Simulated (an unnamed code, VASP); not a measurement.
**One calculation of TaN, two programs**

```
Ta N
1.0
     0.00000    2.14781    2.14781
     2.14781    0.00000    2.14781
     2.14781    2.14781    0.00000
Ta N
1 1
Direct
  0.50000 0.50000 0.50000
  0.00000 0.00000 0.00000
```

Alike in both runs: task single point; functional PBEsol; k mesh 20 × 20 × 20; occupations gaussian, width 0.15 eV; no spin polarisation.

```csv
,VASP,unnamed code
version,VASP 6.6.1,unnamed code
potentials or method,"VASP PAW PBE potentials, release 64 (Ta_pv, N)","scalar-relativistic, plane waves, PAW"
plane-wave cutoff (eV),520,520
valence electrons in the cell,16,18
```

```csv
,VASP,unnamed code,unnamed code less VASP
gap on the k mesh at the Fermi level (eV),none,none,-
pressure (GPa),23.6,22.0,-1.62
```

VASP's potentials were made for PBE, not for PBEsol, and the unnamed code warns of the same on its side. A gap of «none» marks a metal or a gap that the smearing closes. VASP's potentials hold 16 valence electrons a cell and the unnamed code's 18, so a difference there can come from the potentials and not from the codes.

Spin-orbit coupling is off throughout.

How long it took:

- unnamed code: 2.5 s of wall time on 1 thread of an AMD EPYC 9R45 (Zen 5), started by `dft run input.yaml --threads 1 --pin off --max-ram 2048MiB --backend cpu --events-out ev --progress --plain --runs-dir out`.

Each run was timed once on a host shared with other jobs, which can slow it. A time includes anything else that the run computed. The unnamed code was a development build. These times show the scale of the cost.
